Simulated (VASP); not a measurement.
# GaAs (F-43m) in VASP: single point with PBE+D3(BJ)

Aim: the single point of GaAs with PBE+D3(BJ).

Everything below comes from runs of VASP 6.6.1. Logs are shortened: lines on timing, memory, paths and dates and some standing lists are left out, and cuts for length are marked.

**1. The cell of the first run**

The structure is cubic, space group F-43m (No. 216). The conventional cell has a = 5.676 Å, b = 5.676 Å, c = 5.676 Å, α = 90.00°, β = 90.00°, γ = 90.00°. Within 3.2 Å of Ga (site symmetry -43m) lie 4 As at 2.46 Å. As (site symmetry -43m) has 4 Ga at 2.46 Å within 3.2 Å.

**2. Single point, PBE+D3(BJ)**

INCAR

```
PREC = Accurate
ENCUT = 500
EDIFF = 1E-6
ISMEAR = 0
SIGMA = 0.02
LREAL = False
LASPH = True
NELM = 120
ALGO = Normal
ISIF = 2
LWAVE = False
LCHARG = False
GGA = PE
IVDW = 12
NBANDS = 16
GGA_COMPAT = False
```

KPOINTS

```
regular mesh
0
Gamma
  12 12 12
```

POSCAR

```
GaAs
1.0
    0.0000000000      2.8381640785      2.8381640785
    2.8381640785      0.0000000000      2.8381640785
    2.8381640785      2.8381640785      0.0000000000
Ga As
1 1
Direct
    0.0000000000      0.0000000000      0.0000000000
    0.2500000000      0.2500000000      0.2500000000
```

Potentials or basis: VASP PAW PBE potentials, release 64 (Ga_d, As).

Started as:

```sh
$ cat potpaw_PBE.64/Ga_d/POTCAR potpaw_PBE.64/As/POTCAR > POTCAR
$ mpirun -np 1 vasp_std > vasp.out
```

OUTCAR:

```text
PREC = Accurate
   ENCUT = 500
   EDIFF = 1E-6
   ISMEAR = 0
   LREAL = False
   LASPH = True
   NELM = 120
   ISIF = 2
   GGA = PE
   IVDW = 12
 IVDW          = 12

 ion  position               nearest neighbor table
   1  0.000  0.000  0.000-   2 2.46   2 2.46   2 2.46   2 2.46
   2  0.250  0.250  0.250-   1 2.46   1 2.46   1 2.46   1 2.46

  LATTYP: Found a face centered cubic cell.
 ALAT       =     5.6763281570

  Lattice vectors:

 A1 = (   0.0000000000,   2.8381640785,   2.8381640785)
 A2 = (   2.8381640785,   0.0000000000,   2.8381640785)
 A3 = (   2.8381640785,   2.8381640785,   0.0000000000)

Analysis of symmetry for initial positions (statically):
=====================================================================
 Subroutine PRICEL returns:
 Original cell was already a primitive cell.

 Routine SETGRP: Setting up the symmetry group for a
 face centered cubic supercell.

 Subroutine GETGRP returns: Found 24 space group operations
 (whereof 24 operations were pure point group operations)
 out of a pool of 48 trial point group operations.

The static configuration has the point symmetry T_d .

Analysis of symmetry for dynamics (positions and initial velocities):
=====================================================================
 Subroutine PRICEL returns:
 Original cell was already a primitive cell.

 Routine SETGRP: Setting up the symmetry group for a
 face centered cubic supercell.

 Subroutine GETGRP returns: Found 24 space group operations
 (whereof 24 operations were pure point group operations)
 out of a pool of 48 trial point group operations.

The dynamic configuration has the point symmetry T_d .

 Subroutine INISYM returns: Found 24 space group operations
 (whereof 24 operations are pure point group operations),
 and found     1 'primitive' translations

----------------------------------------------------------------------------------------

                                     Primitive cell

  volume of cell :      45.7238

  direct lattice vectors                    reciprocal lattice vectors
     0.000000000  2.838164079  2.838164079    -0.176170223  0.176170223  0.176170223
     2.838164079  0.000000000  2.838164079     0.176170223 -0.176170223  0.176170223
     2.838164079  2.838164079  0.000000000     0.176170223  0.176170223 -0.176170223

  length of vectors
     4.013770132  4.013770132  4.013770132     0.305135778  0.305135778  0.305135778

  position of ions in fractional coordinates (direct lattice)
     0.000000000  0.000000000  0.000000000
     0.250000000  0.250000000  0.250000000

  ion indices of the primitive-cell ions
   primitive index   ion index
                 1           1
                 2           2

----------------------------------------------------------------------------------------

 KPOINTS: regular mesh

Automatic generation of k-mesh.
 Grid dimensions read from file:
 generate k-points for:   12   12   12

 Generating k-lattice:

  Cartesian coordinates                     Fractional coordinates (reciprocal lattice)
    -0.014680852  0.014680852  0.014680852     0.083333333  0.000000000  0.000000000
     0.014680852 -0.014680852  0.014680852     0.000000000  0.083333333  0.000000000
     0.014680852  0.014680852 -0.014680852     0.000000000  0.000000000  0.083333333

  Length of vectors
     0.025427981  0.025427981  0.025427981

  Shift w.r.t. Gamma in fractional coordinates (k-lattice)
     0.000000000  0.000000000  0.000000000

 Subroutine IBZKPT returns following result:
 ===========================================

 Found     72 irreducible k-points:

 Following reciprocal coordinates:
            Coordinates               Weight
  0.000000  0.000000  0.000000      1.000000
  0.083333  0.000000  0.000000      8.000000
  0.166667  0.000000  0.000000      8.000000
  0.250000  0.000000  0.000000      8.000000
  0.333333  0.000000  0.000000      8.000000
  0.416667  0.000000  0.000000      8.000000
[... 16 lines left out ...]
  0.500000  0.166667  0.000000     24.000000
 -0.416667  0.166667  0.000000     24.000000
 [... further k-points ...]
   k-points           NKPTS =     72   k-points in BZ     NKDIM =     72   number of bands    NBANDS=     16
   number of dos      NEDOS =    301   number of ions     NIONS =      2
   total plane-waves  NPLWV =  27000
   dimension x,y,z NGX =    30 NGY =   30 NGZ =   30
   dimension x,y,z NGXF=    60 NGYF=   60 NGZF=   60
   ions per type =               1   1
   NGX,Y,Z   is equivalent  to a cutoff of  12.43, 12.43, 12.43 a.u.
   NGXF,Y,Z  is equivalent  to a cutoff of  24.85, 24.85, 24.85 a.u.
 SYSTEM =  unknown system
   PREC   = accura    normal or accurate (medium, high low for compatibility)
   ISTART =      0    job   : 0-new  1-cont  2-samecut
   ICHARG =      2    charge: 1-file 2-atom 10-const
   ISPIN  =      1    spin polarized calculation?
   LNONCOLLINEAR =      F non collinear calculations
   LSORBIT =      F    spin-orbit coupling
   LASPH  =      T    aspherical Exc in radial PAW
   ENCUT  =  500.0 eV  36.75 Ry    6.06 a.u.   7.32  7.32  7.32*2*pi/ulx,y,z
   NELM   =    120;   NELMIN=  2; NELMDL= -5     # of ELM steps
   EDIFF  = 0.1E-05   stopping-criterion for ELM
   LREAL  =      F    real-space projection
   EDIFFG = 0.1E-04   stopping-criterion for IOM
   NSW    =      0    number of steps for IOM
   IBRION =     -1    ionic relax: 0-MD 1-quasi-New 2-CG
   NFREE  =      0    steps in history (QN), initial steepest desc. (CG)
   ISIF   =      2    stress and relaxation
   ISYM   =      2    0-nonsym 1-usesym 2-fastsym
   POTIM  = 0.5000    time-step for ionic-motion
   TEBEG  =    0.0;   TEEND  =   0.0 temperature during run
   PSTRESS=    0.0 pullay stress
   NELECT =      18.0000    total number of electrons
   NUPDOWN=      -1.0000    fix difference up-down
   EMIN   =  10.00;   EMAX   =-10.00  energy-range for DOS
   EFERMI =   0.00;   METHOD = LEGACY
   ISMEAR =     0;   SIGMA  =   0.02  broadening in eV -4-tet -1-fermi 0-gaus
   EFERMI_NEDOS =   21; number of points for ismear=-14 and -15
   IALGO  =     38    algorithm
   IMIX   =      4    mixing-type and parameters
     AMIX     =   0.40;   BMIX     =  1.00
     AMIX_MAG =   1.60;   BMIX_MAG =  1.00
  volume/ion in A,a.u.               =      22.86       154.28
  Fermi-wavevector in a.u.,A,eV,Ry     =   1.199826  2.267342 19.586699  1.439582
  Thomas-Fermi vector in A             =   2.335678
   LORBIT       =      0    0 simple, 1 ext, 2 COOP (PROOUT), +10 PAW based schemes
   GGA     = PE    functional components
   LHFCALC =     F    Hartree Fock is set to
   AEXX    =    0.0000 exact exchange contribution
   IVDW    =    12    specifies the selected vdW correction
   LEPSILON=     F    determine dielectric tensor
   LRPA    =     F    only Hartree local field effects (RPA)
 non-spin polarized calculation
 Gauss-broadening in eV      SIGMA  =   0.02
  energy-cutoff  :      500.00
  volume of cell :       45.72
 maximum number of plane-waves:      1211
 NGX is ok and might be reduce to    30

 number of electron      17.9999988 magnetization

 Free energy of the ion-electron system (eV)
  ---------------------------------------------------
  ext. energy  EPLUGINS =         0.00000000
  ---------------------------------------------------
  free energy    TOTEN  =        -8.26199465 eV

  energy without entropy =       -8.26199465  energy(sigma->0) =       -8.26199465

 E-fermi :   3.9013     XC(G=0):  -9.5347

 val. band max:        3.8186619274   @ k =   0.0000   0.0000   0.0000
 cond. band min:       4.2493829529   @ k =   0.0000   0.0000   0.0000
 fundamental gap:      0.4307210255
 Fermi energy:         3.9013350212

 k-point     1 :       0.0000    0.0000    0.0000
  band No.  band energies     occupation
      1     -10.9656      2.00000
      2     -10.9656      2.00000
      3     -10.9656      2.00000
      4     -10.8893      2.00000
      5     -10.8893      2.00000
      6      -8.8213      2.00000
[... 8 lines left out ...]
     15      13.9124      0.00000
     16      13.9124      0.00000

 k-point     2 :       0.0833    0.0000    0.0000
  band No.  band energies     occupation
      1     -10.9715      2.00000
      2     -10.9641      2.00000
      3     -10.9641      2.00000
      4     -10.8894      2.00000
      5     -10.8894      2.00000
      6      -8.7409      2.00000
[... 8 lines left out ...]
     15      13.3873      0.00000
     16      13.3873      0.00000

 k-point     3 :       0.1667    0.0000    0.0000
  band No.  band energies     occupation
      1     -10.9869      2.00000
      2     -10.9600      2.00000
      3     -10.9600      2.00000
      4     -10.8895      2.00000
      5     -10.8895      2.00000
      6      -8.5066      2.00000
[... 8 lines left out ...]
     15      12.8476      0.00000
     16      12.8476      0.00000

 k-point     4 :       0.2500    0.0000    0.0000
  band No.  band energies     occupation
      1     -11.0063      2.00000
      2     -10.9549      2.00000
      3     -10.9549      2.00000
      4     -10.8890      2.00000
      5     -10.8890      2.00000
      6      -8.1414      2.00000
[... 8 lines left out ...]
     15      12.8287      0.00000
     16      12.8287      0.00000
[... 324 lines left out ...]
 k-point    22 :       0.4167    0.1667    0.0000
  band No.  band energies     occupation
      1     -11.0392      2.00000
      2     -10.9439      2.00000
      3     -10.9404      2.00000
      4     -10.8956      2.00000
      5     -10.8834      2.00000
      6      -7.3091      2.00000
[... 8 lines left out ...]
     15      14.6984      0.00000
     16      15.5515      0.00000

 k-point    23 :       0.5000    0.1667    0.0000
  band No.  band energies     occupation
      1     -11.0457      2.00000
      2     -10.9431      2.00000
      3     -10.9392      2.00000
      4     -10.8929      2.00000
      5     -10.8843      2.00000
      6      -6.9643      2.00000
[... 8 lines left out ...]
     15      15.3098      0.00000
     16      15.6517      0.00000

 k-point    24 :      -0.4167    0.1667    0.0000
  band No.  band energies     occupation
      1     -11.0457      2.00000
      2     -10.9433      2.00000
      3     -10.9401      2.00000
      4     -10.8900      2.00000
      5     -10.8867      2.00000
      6      -6.9087      2.00000
[... 8 lines left out ...]
     15      14.1529      0.00000
     16      14.8908      0.00000

 [... further k-points ...]

------------------------ aborting loop because EDIFF is reached ----------------------------------------

 Edisp (eV)   -0.64136

 E8    (eV) :    -0.2863

  FORCE on cell =-STRESS in cart. coord.  units (eV):
  Direction    XX          YY          ZZ          XY          YZ          ZX
  --------------------------------------------------------------------------------------
  -------------------------------------------------------------------------------------
  Total       0.04208     0.04208     0.04208     0.00000    -0.00000    -0.00000
  in kB       1.47455     1.47455     1.47455     0.00000    -0.00000    -0.00000
  external pressure =        1.47 kB  Pullay stress =        0.00 kB

 VOLUME and BASIS-vectors are now :
 -----------------------------------------------------------------------------
  energy-cutoff  :      500.00
  volume of cell :       45.72
      direct lattice vectors                 reciprocal lattice vectors
     0.000000000  2.838164079  2.838164079    -0.176170223  0.176170223  0.176170223
     2.838164079  0.000000000  2.838164079     0.176170223 -0.176170223  0.176170223
     2.838164079  2.838164079  0.000000000     0.176170223  0.176170223 -0.176170223

 POSITION                                       TOTAL-FORCE (eV/Angst)
 -----------------------------------------------------------------------------------
      0.00000      0.00000      0.00000         0.000000      0.000000      0.000000
      1.41908      1.41908      1.41908        -0.000000     -0.000000     -0.000000
 -----------------------------------------------------------------------------------
    total drift:                                0.000000      0.000000      0.000000

  FREE ENERGIE OF THE ION-ELECTRON SYSTEM (eV)
  ---------------------------------------------------
  free  energy   TOTEN  =        -8.9033569118 eV

  energy  without entropy=       -8.9033569118  energy(sigma->0) =       -8.90335691
```

Wall time 59 s (1 thread of Intel Xeon (Emerald Rapids), shared host); peak memory 0.21 GiB.

What came out:

```
Free energy                : -8.9034 eV
Pressure                   : 0.1 GPa
Band gap on the k mesh     : 0.43 eV
Dispersion energy per atom : -0.321 eV
```

Caveat: semilocal functionals underestimate gaps, and a narrow one can read as zero.
